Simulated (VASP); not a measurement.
Write the native input for VASP 6.6.1 that does the following.

| Property | Result |
| --- | --- |
| Task | single point |
| Functional | PBE |
| Potentials or basis | VASP PAW PBE potentials, release 64 (Er, O, H) |
| Cutoff | 520 eV |
| k mesh | 1 × 1 × 1 |
| Occupations | gaussian, width 0.01 eV |
| Spin | collinear spin, ferromagnetic start |
| Starting moments | [3.0, 0.0, 0.0, 0.0, 0.0, 0.0, 0.0] μB |
| Hubbard terms | Er f U = 5.0 eV |
| Dipole correction | no |
| Further INCAR settings | ALGO = Normal; EDIFF = 1e-06; NBANDS = 34 |

The structure of ErO3H3 (Er(OH)3) lies in POSCAR:

```
ErH3O3
1.0
   13.5000000000      0.0000000000      0.0000000000
    0.0000000000     14.1900000000      0.0000000000
    0.0000000000      0.0000000000      9.0400000000
Er O H
1 3 3
Direct
    0.4443259300      0.5000211400      0.4977876100
    0.5948044400      0.5000204400      0.5003152700
    0.3690866700      0.6240028200      0.5003152700
    0.3690866700      0.3760394600      0.5003152700
    0.6663103700      0.5000204400      0.5025022100
    0.3333340700      0.6829175500      0.5025022100
    0.3333333300      0.3171247400      0.5025022100
```

One way to write it, as run:

INCAR

```
ALGO     = Normal         # electronic algorithm
EDIFF    = 1E-6           # SCF threshold, eV
ENCUT    = 520            # plane-wave cutoff, eV
GGA      = PE             # functional
ISIF     = 2              # what is computed and relaxed
ISMEAR   = 0              # smearing method
ISPIN    = 2              # spin polarisation
LASPH    = T              # aspherical terms in the spheres
LCHARG   = T              # write CHGCAR
LDAU     = T              # DFT+U
LDAUJ    = 0 0 0        
LDAUL    = 3 -1 -1        # shell
LDAUPRINT= 1            
LDAUTYPE = 2            
LDAUU    = 5 0 0          # U, eV
LELF     = T              # ELF
LMAXMIX  = 6              # l up to which the mixer works
LORBIT   = 11             # projections on sites
LREAL    = F              # projectors in reciprocal space
LVHAR    = T            
LWAVE    = F              # write WAVECAR
MAGMOM   = 3 0 0 0 0 0 0  # initial moments
NBANDS   = 34             # bands
NELM     = 150            # most SCF steps
PREC     = Accurate       # precision mode
SIGMA    = 0.01           # smearing width, eV
```

KPOINTS

```
k-points
0
Gamma
  1 1 1
```

Potentials or basis: VASP PAW PBE potentials, release 64 (Er, O, H).

Command:

```sh
$ cat potpaw_PBE.64/Er/POTCAR potpaw_PBE.64/O/POTCAR potpaw_PBE.64/H/POTCAR > POTCAR
$ mpirun -np 1 vasp_gam > vasp.out
```

It gave:

* Largest force: 0.106 eV/Å
* Gap between the frontier levels: 3.24 eV
* Net moment: 3.00 μB per cell
* Site moments: Er +2.94; O +0.01; H -0.00 μB
* Valence electrons inside the program's atomic spheres: Er 19.54; O 5.12; H 0.75

Caveat: the magnetic or orbital state may not be the lowest; spin-orbit coupling is left out, which moves the levels of the heavy elements.

Wall time 22 min on 1 thread of Intel(R) Xeon(R) Platinum 8259CL CPU @ 2.50GHz (Skylake/Cascade Lake), on a shared host, peak memory 1.9 GiB.
